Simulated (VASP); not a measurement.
# Ga2Si (Pn-3m) in VASP: a series of runs

The runs below take Ga2Si through single point, with PBE, RPBE.

Program: VASP 6.6.1. These are calculated values, not measurements. Logs are shortened: lines on timing, memory, paths and dates and some standing lists are left out, and cuts for length are marked.

## Step 1: The cell of the first run

It takes space group Pn-3m (No. 224, cubic). The conventional cell has a = 5.412 Å, b = 5.412 Å, c = 5.412 Å, α = 90.00°, β = 90.00°, γ = 90.00°. Ga (site symmetry -3m) has 2 Si at 2.34 Å within 3.1 Å. Within 3.1 Å of Si (site symmetry -43m) lie 4 Ga at 2.34 Å.

## Step 2: Single point, PBE

INCAR

```
SYSTEM = Ga2Si
ALGO     = Fast           ! electronic algorithm
EDIFF    = 1E-7           ! SCF threshold, eV
ENCUT    = 520            ! plane-wave cutoff, eV
GGA      = PE             ! functional
ISIF     = 2              ! what is computed and relaxed
ISMEAR   = 0              ! smearing method
LASPH    = .TRUE.         ! aspherical terms in the spheres
LCHARG   = .TRUE.         ! write CHGCAR
LELF     = .TRUE.         ! ELF
LREAL    = .FALSE.        ! projectors in reciprocal space
LVHAR    = .TRUE.       
LWAVE    = .FALSE.        ! write WAVECAR
NBANDS   = 39             ! bands
NELM     = 80             ! most SCF steps
PREC     = Accurate       ! precision mode
SIGMA    = 0.1            ! smearing width, eV
```

KPOINTS

```
k-points
0
G
  8 8 8
  0 0 0
```

POSCAR

```
Ga2Si
1.0
    5.4123975663      0.0000000000      0.0000000000
    0.0000000000      5.4123975663      0.0000000000
    0.0000000000      0.0000000000      5.4123975663
Ga Si
4 2
Direct
    0.2500000000      0.2500000000      0.2500000000
    0.2500000000      0.7500000000      0.7500000000
    0.7500000000      0.7500000000      0.2500000000
    0.7500000000      0.2500000000      0.7500000000
    0.0000000000      0.0000000000      0.0000000000
    0.5000000000      0.5000000000      0.5000000000
```

Potentials or basis: VASP PAW PBE potentials, release 64 (Ga_d, Si).

Run with:

```bash
> cat potpaw_PBE.64/Ga_d/POTCAR potpaw_PBE.64/Si/POTCAR > POTCAR
> mpirun -np 1 vasp_std > vasp.out
```

OUTCAR:

```text
SYSTEM = Ga2Si
   EDIFF = 1E-7
   ENCUT = 520
   GGA = PE
   ISIF = 2
   ISMEAR = 0
   LASPH = .TRUE.
   LREAL = .FALSE.
   NELM = 80
   PREC = Accurate

 ion  position               nearest neighbor table
   1  0.250  0.250  0.250-   5 2.34   6 2.34
   2  0.250  0.750  0.750-   5 2.34   6 2.34
   3  0.750  0.750  0.250-   5 2.34   6 2.34
   4  0.750  0.250  0.750-   5 2.34   6 2.34
   5  0.000  0.000  0.000-   1 2.34   2 2.34   3 2.34   4 2.34
   6  0.500  0.500  0.500-   1 2.34   2 2.34   3 2.34   4 2.34

  LATTYP: Found a simple cubic cell.
 ALAT       =     5.4123975663

  Lattice vectors:

 A1 = (   5.4123975663,   0.0000000000,   0.0000000000)
 A2 = (   0.0000000000,   5.4123975663,   0.0000000000)
 A3 = (   0.0000000000,   0.0000000000,   5.4123975663)

Analysis of symmetry for initial positions (statically):
=====================================================================
 Subroutine PRICEL returns:
 Original cell was already a primitive cell.

 Routine SETGRP: Setting up the symmetry group for a
 simple cubic supercell.

 Subroutine GETGRP returns: Found 48 space group operations
 (whereof 24 operations were pure point group operations)
 out of a pool of 48 trial point group operations.

The static configuration has the point symmetry T_d .
 The point group associated with its full space group is O_h .

Analysis of symmetry for dynamics (positions and initial velocities):
=====================================================================
 Subroutine PRICEL returns:
 Original cell was already a primitive cell.

 Routine SETGRP: Setting up the symmetry group for a
 simple cubic supercell.

 Subroutine GETGRP returns: Found 48 space group operations
 (whereof 24 operations were pure point group operations)
 out of a pool of 48 trial point group operations.

The dynamic configuration has the point symmetry T_d .
 The point group associated with its full space group is O_h .

 Subroutine INISYM returns: Found 48 space group operations
 (whereof 24 operations are pure point group operations),
 and found     1 'primitive' translations

----------------------------------------------------------------------------------------

                                     Primitive cell

  volume of cell :     158.5510

  direct lattice vectors                    reciprocal lattice vectors
     5.412397566  0.000000000  0.000000000     0.184761002  0.000000000  0.000000000
     0.000000000  5.412397566  0.000000000     0.000000000  0.184761002  0.000000000
     0.000000000  0.000000000  5.412397566     0.000000000  0.000000000  0.184761002

  length of vectors
     5.412397566  5.412397566  5.412397566     0.184761002  0.184761002  0.184761002

  position of ions in fractional coordinates (direct lattice)
     0.250000000  0.250000000  0.250000000
     0.250000000  0.750000000  0.750000000
     0.750000000  0.750000000  0.250000000
     0.750000000  0.250000000  0.750000000
     0.000000000  0.000000000  0.000000000
     0.500000000  0.500000000  0.500000000

  ion indices of the primitive-cell ions
   primitive index   ion index
                 1           1
                 2           2
                 3           3
                 4           4
                 5           5
                 6           6

----------------------------------------------------------------------------------------

 KPOINTS: k-points

Automatic generation of k-mesh.
 Grid dimensions read from file:
 generate k-points for:    8    8    8

 Generating k-lattice:

  Cartesian coordinates                     Fractional coordinates (reciprocal lattice)
     0.023095125  0.000000000  0.000000000     0.125000000  0.000000000  0.000000000
     0.000000000  0.023095125  0.000000000     0.000000000  0.125000000  0.000000000
     0.000000000  0.000000000  0.023095125     0.000000000  0.000000000  0.125000000

  Length of vectors
     0.023095125  0.023095125  0.023095125

  Shift w.r.t. Gamma in fractional coordinates (k-lattice)
     0.000000000  0.000000000  0.000000000

 Subroutine IBZKPT returns following result:
 ===========================================

 Found     35 irreducible k-points:

 Following reciprocal coordinates:
            Coordinates               Weight
  0.000000  0.000000  0.000000      1.000000
  0.125000  0.000000  0.000000      6.000000
  0.250000  0.000000  0.000000      6.000000
  0.375000  0.000000  0.000000      6.000000
  0.500000  0.000000  0.000000      3.000000
  0.125000  0.125000  0.000000     12.000000
[... 16 lines left out ...]
  0.375000  0.375000  0.125000     24.000000
  0.500000  0.375000  0.125000     24.000000
 [... further k-points ...]
   k-points           NKPTS =     35   k-points in BZ     NKDIM =     35   number of bands    NBANDS=     39
   number of dos      NEDOS =    301   number of ions     NIONS =      6
   total plane-waves  NPLWV =  64000
   dimension x,y,z NGX =    40 NGY =   40 NGZ =   40
   dimension x,y,z NGXF=    80 NGYF=   80 NGZF=   80
   ions per type =               4   2
   NGX,Y,Z   is equivalent  to a cutoff of  12.29, 12.29, 12.29 a.u.
   NGXF,Y,Z  is equivalent  to a cutoff of  24.57, 24.57, 24.57 a.u.
 SYSTEM =  Ga2Si
   PREC   = accura    normal or accurate (medium, high low for compatibility)
   ISTART =      0    job   : 0-new  1-cont  2-samecut
   ICHARG =      2    charge: 1-file 2-atom 10-const
   ISPIN  =      1    spin polarized calculation?
   LNONCOLLINEAR =      F non collinear calculations
   LSORBIT =      F    spin-orbit coupling
   LASPH  =      T    aspherical Exc in radial PAW
   ENCUT  =  520.0 eV  38.22 Ry    6.18 a.u.  10.06 10.06 10.06*2*pi/ulx,y,z
   NELM   =     80;   NELMIN=  2; NELMDL= -5     # of ELM steps
   EDIFF  = 0.1E-06   stopping-criterion for ELM
   LREAL  =      F    real-space projection
   EDIFFG = 0.1E-05   stopping-criterion for IOM
   NSW    =      0    number of steps for IOM
   IBRION =     -1    ionic relax: 0-MD 1-quasi-New 2-CG
   NFREE  =      0    steps in history (QN), initial steepest desc. (CG)
   ISIF   =      2    stress and relaxation
   ISYM   =      2    0-nonsym 1-usesym 2-fastsym
   POTIM  = 0.5000    time-step for ionic-motion
   TEBEG  =    0.0;   TEEND  =   0.0 temperature during run
   PSTRESS=    0.0 pullay stress
   NELECT =      60.0000    total number of electrons
   NUPDOWN=      -1.0000    fix difference up-down
   EMIN   =  10.00;   EMAX   =-10.00  energy-range for DOS
   EFERMI =   0.00;   METHOD = LEGACY
   ISMEAR =     0;   SIGMA  =   0.10  broadening in eV -4-tet -1-fermi 0-gaus
   EFERMI_NEDOS =   21; number of points for ismear=-14 and -15
   IALGO  =     68    algorithm
   IMIX   =      4    mixing-type and parameters
     AMIX     =   0.40;   BMIX     =  1.00
     AMIX_MAG =   1.60;   BMIX_MAG =  1.00
  volume/ion in A,a.u.               =      26.43       178.33
  Fermi-wavevector in a.u.,A,eV,Ry     =   1.184138  2.237696 19.077847  1.402182
  Thomas-Fermi vector in A             =   2.320358
   LORBIT       =      0    0 simple, 1 ext, 2 COOP (PROOUT), +10 PAW based schemes
   GGA     = PE    functional components
   LHFCALC =     F    Hartree Fock is set to
   AEXX    =    0.0000 exact exchange contribution
   IVDW    =     0    specifies the selected vdW correction
   LEPSILON=     F    determine dielectric tensor
   LRPA    =     F    only Hartree local field effects (RPA)
 non-spin polarized calculation
 RMM-DIIS sequential band-by-band and
 Gauss-broadening in eV      SIGMA  =   0.10
  energy-cutoff  :      520.00
  volume of cell :      158.55
 maximum number of plane-waves:      4337
   NGX = 21   NGY = 21   NGZ = 21

 number of electron      60.0000099 magnetization

 Free energy of the ion-electron system (eV)
  ---------------------------------------------------
  ext. energy  EPLUGINS =         0.00000000
  ---------------------------------------------------
  free energy    TOTEN  =       -18.81414964 eV

  energy without entropy =      -18.79536832  energy(sigma->0) =      -18.80475898

 E-fermi :   3.2092     XC(G=0):  -8.9116

 val. band max:        3.2082398180   @ k =   0.1250   0.1250   0.0000
 cond. band min:       3.2147720961   @ k =   0.3750   0.3750   0.0000
 fundamental gap:      0.0065322781
 Fermi energy:         3.2092267321

 k-point     1 :       0.0000    0.0000    0.0000
  band No.  band energies     occupation
      1     -12.1653      2.00000
      2     -12.0273      2.00000
      3     -12.0273      2.00000
      4     -12.0273      2.00000
      5     -11.9947      2.00000
      6     -11.9947      2.00000
[... 31 lines left out ...]
     38       7.2846      0.00000
     39       7.2849      0.00000

 k-point     2 :       0.1250    0.0000    0.0000
  band No.  band energies     occupation
      1     -12.1598      2.00000
      2     -12.0318      2.00000
      3     -12.0262      2.00000
      4     -12.0262      2.00000
      5     -11.9939      2.00000
      6     -11.9930      2.00000
[... 31 lines left out ...]
     38       7.0483      0.00000
     39       7.1077      0.00000

 k-point     3 :       0.2500    0.0000    0.0000
  band No.  band energies     occupation
      1     -12.1441      2.00000
      2     -12.0453      2.00000
      3     -12.0234      2.00000
      4     -12.0234      2.00000
      5     -11.9915      2.00000
      6     -11.9882      2.00000
[... 31 lines left out ...]
     38       6.2331      0.00000
     39       7.9057      0.00000

 k-point     4 :       0.3750    0.0000    0.0000
  band No.  band energies     occupation
      1     -12.1207      2.00000
      2     -12.0669      2.00000
      3     -12.0204      2.00000
      4     -12.0204      2.00000
      5     -11.9880      2.00000
      6     -11.9819      2.00000
[... 31 lines left out ...]
     38       5.8519      0.00000
     39       8.3609      0.00000
[... 754 lines left out ...]
     38       7.4260      0.00000
     39       8.9327      0.00000

 k-point    23 :       0.3750    0.3750    0.1250
  band No.  band energies     occupation
      1     -12.1163      2.00000
      2     -12.0671      2.00000
      3     -12.0231      2.00000
      4     -12.0219      2.00000
      5     -11.9816      2.00000
      6     -11.9813      2.00000
[... 31 lines left out ...]
     38       7.8878      0.00000
     39       8.2157      0.00000

 k-point    24 :       0.5000    0.3750    0.1250
  band No.  band energies     occupation
      1     -12.1157      2.00000
      2     -12.0676      2.00000
      3     -12.0226      2.00000
      4     -12.0225      2.00000
      5     -11.9809      2.00000
      6     -11.9798      2.00000
[... 31 lines left out ...]
     38       7.3223      0.00000
     39       8.0960      0.00000

 [... further k-points ...]

------------------------ aborting loop because EDIFF is reached ----------------------------------------

  FORCE on cell =-STRESS in cart. coord.  units (eV):
  Direction    XX          YY          ZZ          XY          YZ          ZX
  --------------------------------------------------------------------------------------
  -------------------------------------------------------------------------------------
  Total        0.0624626      0.0624626      0.0624626      0.0000000     -0.0000000     -0.0000000
  in kB        0.6311924      0.6311924      0.6311924      0.0000000     -0.0000000     -0.0000000
  external PRESSURE =       0.6311924 kB  Pullay stress =       0.0000000 kB

 VOLUME and BASIS-vectors are now :
 -----------------------------------------------------------------------------
  energy-cutoff  :      520.00
  volume of cell :      158.55
      direct lattice vectors                 reciprocal lattice vectors
     5.412397566  0.000000000  0.000000000     0.184761002  0.000000000  0.000000000
     0.000000000  5.412397566  0.000000000     0.000000000  0.184761002  0.000000000
     0.000000000  0.000000000  5.412397566     0.000000000  0.000000000  0.184761002

 POSITION                                       TOTAL-FORCE (eV/Angst)
 -----------------------------------------------------------------------------------
      1.35310      1.35310      1.35310        -0.000000      0.000000     -0.000000
      1.35310      4.05930      4.05930        -0.000000      0.000000      0.000000
      4.05930      4.05930      1.35310        -0.000000     -0.000000     -0.000000
      4.05930      1.35310      4.05930         0.000000      0.000000      0.000000
      0.00000      0.00000      0.00000         0.000000     -0.000000      0.000000
      2.70620      2.70620      2.70620         0.000000     -0.000000      0.000000
 -----------------------------------------------------------------------------------
    total drift:                                0.000000      0.000000     -0.000000

  FREE ENERGIE OF THE ION-ELECTRON SYSTEM (eV)
  ---------------------------------------------------
  free  energy   TOTEN  =       -18.8141496444 eV

  energy  without entropy=      -18.7953683244  energy(sigma->0) =      -18.80475898
```

Wall time 5.1 min (1 thread of Intel Xeon Platinum 8488C (Sapphire Rapids), shared host); peak memory 0.35 GiB.

Results:

```
Free energy            : -18.8141 eV
Pressure               : 0.1 GPa
Band gap on the k mesh : zero (bands 30 and 31 overlap by 1.64 eV)
```

## Step 3: Single point, RPBE

INCAR

```
SYSTEM = Ga2Si
ALGO = Fast ; EDIFF = 1E-7
ENCUT = 520 ; GGA = RP
ISIF = 2 ; ISMEAR = 0
LASPH = .TRUE. ; LCHARG = .TRUE.
LELF = .TRUE. ; LREAL = .FALSE.
LVHAR = .TRUE. ; LWAVE = .FALSE.
NBANDS = 39 ; NELM = 100
PREC = Accurate ; SIGMA = 0.1
```

KPOINTS

```
Automatic mesh
0
Gamma
  8 8 8
  0.5 0.5 0.5
```

POSCAR is that of step 2.

Potentials or basis: VASP PAW PBE potentials, release 64 (Ga_d, Si).

Run with:

```bash
> cat potpaw_PBE.64/Ga_d/POTCAR potpaw_PBE.64/Si/POTCAR > POTCAR
> mpirun -np 1 vasp_std > vasp.out
```

Run time: 3.8 min. Hardware: 1 thread of Intel Xeon Platinum 8488C (Sapphire Rapids), shared host; peak memory 0.29 GiB.

The run converged. Its results:

```
Free energy            : -17.0368 eV
Pressure               : 1.1 GPa
Band gap on the k mesh : zero (bands 30 and 31 overlap by 1.23 eV)
```

Levels at points of the mesh, in eV from the Fermi level:
```tsv
k point	band 27	band 28	band 29	band 30	band 31	band 32	band 33	band 34
(0.06, 0.06, 0.06)	-2.41	-2.41	-1.40	-1.40	-0.36	1.80	1.80	2.45
```

Caveat: the PAW data sets were made with another functional, which shifts forces and pressure a little.

The gap in the log of VASP goes by the Fermi energy; the results here count the filled bands.